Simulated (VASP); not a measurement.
# ZnS (P6_3mc) in VASP: further runs

Runs on ZnS. Level: PBE. Tasks: single point.

Program: VASP 6.6.1. These are calculated values, not measurements. Logs are shortened: lines on timing, memory, paths and dates and some standing lists are left out, and cuts for length are marked.

## Step 1: The cell of the first run

Symmetry: P6_3mc, No. 186, hexagonal system. The conventional cell has a = 3.845 Å, b = 3.845 Å, c = 6.306 Å, α = 90.00°, β = 90.00°, γ = 120.00°. Within 3.1 Å of Zn (site symmetry 3m) lie 4 S at 2.36 Å. Within 3.1 Å of S (site symmetry 3m) lie 4 Zn at 2.36 Å.

## Step 2: Single point, PBE

The input, INCAR:

```
SYSTEM = ZnS
ALGO = Normal
EDIFF = 1E-6
ENCUT = 500
GGA = PE
GGA_COMPAT = .FALSE.
ISIF = 2
ISMEAR = 0
LASPH = .TRUE.
LCHARG = .FALSE.
LREAL = .FALSE.
LWAVE = .FALSE.
NBANDS = 26
NELM = 120
PREC = Accurate
SIGMA = 0.02
```

The input, KPOINTS:

```
k-points
0
G
  9 9 4
  0 0 0
```

The input, POSCAR:

```
ZnS
1.0
    3.8452384799      0.0000000000      0.0000000000
   -1.9226192399      3.3300742072      0.0000000000
    0.0000000000      0.0000000000      6.3057358579
Zn S
2 2
Direct
    0.3333333333      0.6666666667      0.0012305797
    0.6666666667      0.3333333333      0.5012305797
    0.3333333333      0.6666666667      0.3757694203
    0.6666666667      0.3333333333      0.8757694203
```

Potentials or basis: VASP PAW PBE potentials, release 64 (Zn, S).

Started as:

```
$ cat potpaw_PBE.64/Zn/POTCAR potpaw_PBE.64/S/POTCAR > POTCAR
$ mpirun -np 1 vasp_std > vasp.out
```

OUTCAR:

```text
SYSTEM = ZnS
   EDIFF = 1E-6
   ENCUT = 500
   GGA = PE
   ISIF = 2
   ISMEAR = 0
   LASPH = .TRUE.
   LREAL = .FALSE.
   NELM = 120
   PREC = Accurate

 ion  position               nearest neighbor table
   1  0.333  0.667  0.001-   4 2.36   4 2.36   4 2.36   3 2.36
   2  0.667  0.333  0.501-   3 2.36   3 2.36   3 2.36   4 2.36
   3  0.333  0.667  0.376-   2 2.36   2 2.36   2 2.36   1 2.36
   4  0.667  0.333  0.876-   1 2.36   1 2.36   1 2.36   2 2.36

  LATTYP: Found a hexagonal cell.
 ALAT       =     3.8452384799
 C/A-ratio  =     1.6398816070

  Lattice vectors:

 A1 = (   3.8452384799,   0.0000000000,   0.0000000000)
 A2 = (  -1.9226192399,   3.3300742072,   0.0000000000)
 A3 = (   0.0000000000,   0.0000000000,   6.3057358579)

Analysis of symmetry for initial positions (statically):
=====================================================================
 Subroutine PRICEL returns:
 Original cell was already a primitive cell.

 Routine SETGRP: Setting up the symmetry group for a
 hexagonal supercell.

 Subroutine GETGRP returns: Found 12 space group operations
 (whereof  6 operations were pure point group operations)
 out of a pool of 24 trial point group operations.

The static configuration has the point symmetry C_3v.
 The point group associated with its full space group is C_6v.

Analysis of symmetry for dynamics (positions and initial velocities):
=====================================================================
 Subroutine PRICEL returns:
 Original cell was already a primitive cell.

 Routine SETGRP: Setting up the symmetry group for a
 hexagonal supercell.

 Subroutine GETGRP returns: Found 12 space group operations
 (whereof  6 operations were pure point group operations)
 out of a pool of 24 trial point group operations.

The dynamic configuration has the point symmetry C_3v.
 The point group associated with its full space group is C_6v.

 Subroutine INISYM returns: Found 12 space group operations
 (whereof  6 operations are pure point group operations),
 and found     1 'primitive' translations

----------------------------------------------------------------------------------------

                                     Primitive cell
[... 90 lines left out ...]
   LNONCOLLINEAR =      F non collinear calculations
   LSORBIT =      F    spin-orbit coupling
   LASPH  =      T    aspherical Exc in radial PAW
   ENCUT  =  500.0 eV  36.75 Ry    6.06 a.u.   7.01  7.01 11.50*2*pi/ulx,y,z
   NELM   =    120;   NELMIN=  2; NELMDL= -5     # of ELM steps
   EDIFF  = 0.1E-05   stopping-criterion for ELM
   LREAL  =      F    real-space projection
   EDIFFG = 0.1E-04   stopping-criterion for IOM
   NSW    =      0    number of steps for IOM
   IBRION =     -1    ionic relax: 0-MD 1-quasi-New 2-CG
   NFREE  =      0    steps in history (QN), initial steepest desc. (CG)
   ISIF   =      2    stress and relaxation
   ISYM   =      2    0-nonsym 1-usesym 2-fastsym
   POTIM  = 0.5000    time-step for ionic-motion
   TEBEG  =    0.0;   TEEND  =   0.0 temperature during run
   PSTRESS=    0.0 pullay stress
   NELECT =      36.0000    total number of electrons
   NUPDOWN=      -1.0000    fix difference up-down
   EMIN   =  10.00;   EMAX   =-10.00  energy-range for DOS
   EFERMI =   0.00;   METHOD = LEGACY
   ISMEAR =     0;   SIGMA  =   0.02  broadening in eV -4-tet -1-fermi 0-gaus
   EFERMI_NEDOS =   21; number of points for ismear=-14 and -15
   IALGO  =     38    algorithm
   IMIX   =      4    mixing-type and parameters
     AMIX     =   0.40;   BMIX     =  1.00
     AMIX_MAG =   1.60;   BMIX_MAG =  1.00
  volume/ion in A,a.u.               =      20.19       136.22
  Fermi-wavevector in a.u.,A,eV,Ry     =   1.250656  2.363398 21.281436  1.564141
  Thomas-Fermi vector in A             =   2.384640
   LORBIT       =      0    0 simple, 1 ext, 2 COOP (PROOUT), +10 PAW based schemes
   GGA     = PE    functional components
   LHFCALC =     F    Hartree Fock is set to
   AEXX    =    0.0000 exact exchange contribution
   IVDW    =     0    specifies the selected vdW correction
   LEPSILON=     F    determine dielectric tensor
   LRPA    =     F    only Hartree local field effects (RPA)
 non-spin polarized calculation
 Gauss-broadening in eV      SIGMA  =   0.02
  energy-cutoff  :      500.00
  volume of cell :       80.74
 maximum number of plane-waves:      2061
 NGX is ok and might be reduce to    28

 number of electron      36.0000006 magnetization

 Free energy of the ion-electron system (eV)
  ---------------------------------------------------
  ext. energy  EPLUGINS =         0.00000000
  ---------------------------------------------------
  free energy    TOTEN  =       -13.69325432 eV

  energy without entropy =      -13.69325432  energy(sigma->0) =      -13.69325432

 E-fermi :   2.0408     XC(G=0):  -9.5161

 val. band max:        1.9132510378   @ k =   0.0000   0.0000   0.0000
 cond. band min:       3.9947846243   @ k =   0.0000   0.0000   0.0000
 fundamental gap:      2.0815335864
 Fermi energy:         2.0407650818

 k-point     1 :       0.0000    0.0000    0.0000
  band No.  band energies     occupation
      1     -11.0941      2.00000
      2     -10.2053      2.00000
      3      -4.3421      2.00000
      4      -4.3303      2.00000
      5      -4.3303      2.00000
      6      -4.2523      2.00000
[... 685 lines left out ...]
     25      11.8953      0.00000
     26      12.0641      0.00000

 [... further k-points ...]

------------------------ aborting loop because EDIFF is reached ----------------------------------------

  FORCE on cell =-STRESS in cart. coord.  units (eV):
  Direction    XX          YY          ZZ          XY          YZ          ZX
  --------------------------------------------------------------------------------------
  -------------------------------------------------------------------------------------
  Total        0.0669699      0.0669699      0.0646343      0.0000000     -0.0000000      0.0000000
  in kB        1.3288532      1.3288532      1.2825102      0.0000000     -0.0000000      0.0000000
  external PRESSURE =       1.3134056 kB  Pullay stress =       0.0000000 kB

 VOLUME and BASIS-vectors are now :
 -----------------------------------------------------------------------------
  energy-cutoff  :      500.00
  volume of cell :       80.74
      direct lattice vectors                 reciprocal lattice vectors
     3.845238480  0.000000000  0.000000000     0.260061893  0.150146804  0.000000000
    -1.922619240  3.330074207  0.000000000     0.000000000  0.300293608  0.000000000
     0.000000000  0.000000000  6.305735858     0.000000000  0.000000000  0.158585774

 POSITION                                       TOTAL-FORCE (eV/Angst)
 -----------------------------------------------------------------------------------
     -0.00000      2.22005      0.00776         0.000000      0.000000      0.000944
      1.92262      1.11002      3.16063        -0.000000     -0.000000      0.000944
     -0.00000      2.22005      2.36950        -0.000000     -0.000000     -0.000944
      1.92262      1.11002      5.52237         0.000000      0.000000     -0.000944
 -----------------------------------------------------------------------------------
    total drift:                               -0.000001     -0.000001     -0.001066

  FREE ENERGIE OF THE ION-ELECTRON SYSTEM (eV)
  ---------------------------------------------------
  free  energy   TOTEN  =       -13.6932543217 eV

  energy  without entropy=      -13.6932543217  energy(sigma->0) =      -13.69325432
```

OSZICAR:

```text
N       E                     dE             d eps       ncg     rms          rms(c)
DAV:   1     0.239228301723E+03    0.23923E+03   -0.16678E+04  1872   0.161E+03
DAV:   2     0.953549024120E+01   -0.22969E+03   -0.21958E+03  1952   0.343E+02
DAV:   3    -0.139719172522E+02   -0.23507E+02   -0.23281E+02  2224   0.109E+02
DAV:   4    -0.145391747529E+02   -0.56726E+00   -0.56606E+00  2222   0.172E+01
DAV:   5    -0.145479144848E+02   -0.87397E-02   -0.87374E-02  2252   0.209E+00    0.936E+00
DAV:   6    -0.137023283266E+02    0.84559E+00   -0.16346E+00  2842   0.364E+01    0.723E+00
DAV:   7    -0.136978543714E+02    0.44740E-02   -0.11659E+00  1986   0.632E+00    0.337E+00
DAV:   8    -0.136922522543E+02    0.56021E-02   -0.34391E-02  2276   0.184E+00    0.919E-01
DAV:   9    -0.136928675729E+02   -0.61532E-03   -0.80427E-03  2532   0.132E+00    0.220E-01
DAV:  10    -0.136930313171E+02   -0.16374E-03   -0.62461E-04  2170   0.316E-01    0.899E-02
DAV:  11    -0.136932519741E+02   -0.22066E-03   -0.35631E-04  1936   0.120E-01    0.546E-02
DAV:  12    -0.136932511126E+02    0.86156E-06   -0.11733E-05  2234   0.290E-02    0.113E-02
DAV:  13    -0.136932542665E+02   -0.31539E-05   -0.47683E-06  1868   0.144E-02    0.235E-03
DAV:  14    -0.136932543217E+02   -0.55225E-07   -0.41314E-07  1522   0.132E-02
   1 F= -.13693254E+02 E0= -.13693254E+02  d E =-.154520E-21
```

It took 50 s on 1 thread of Intel Xeon 8481C, shared host; peak memory 0.22 GiB.

What came out:

```
Free energy            : -13.6933 eV
Pressure               : 0.1 GPa
Band gap on the k mesh : 2.08 eV
```

## Step 3: Single point, PBE

The input, INCAR:

```
ALGO = Normal
EDIFF = 1E-6
ENCUT = 500
GGA = PE
GGA_COMPAT = False
ISIF = 2
ISMEAR = 0
LASPH = True
LCHARG = False
LREAL = False
LWAVE = False
NBANDS = 26
NELM = 120
PREC = Accurate
SIGMA = 0.02
```

The input, KPOINTS:

```
k-points
0
Gamma
  9 9 6
```

POSCAR is that of step 2.

Potentials or basis: VASP PAW PBE potentials, release 64 (Zn, S).

Started as:

```
$ cat potpaw_PBE.64/Zn/POTCAR potpaw_PBE.64/S/POTCAR > POTCAR
$ mpirun -np 1 vasp_std > vasp.out
```

Run time: 81 s. Hardware: 1 thread of Intel Xeon 8481C, shared host; peak memory 0.23 GiB.

It converged, with:

* Free energy: -13.6933 eV
* Pressure: 0.1 GPa
* Band gap on the k mesh: 2.08 eV

Levels at points of the mesh, in eV from the valence-band top:
```
           k point  band 15  band 16  band 17  band 18  band 19  band 20  band 21  band 22
(0.00, 0.00, 0.00)    -0.85    -0.07     0.00     0.00     2.08     3.05     6.33     6.33
(0.00, 0.00, 0.50)    -0.45    -0.45    -0.45    -0.45     3.48     3.48     6.76     6.76
```
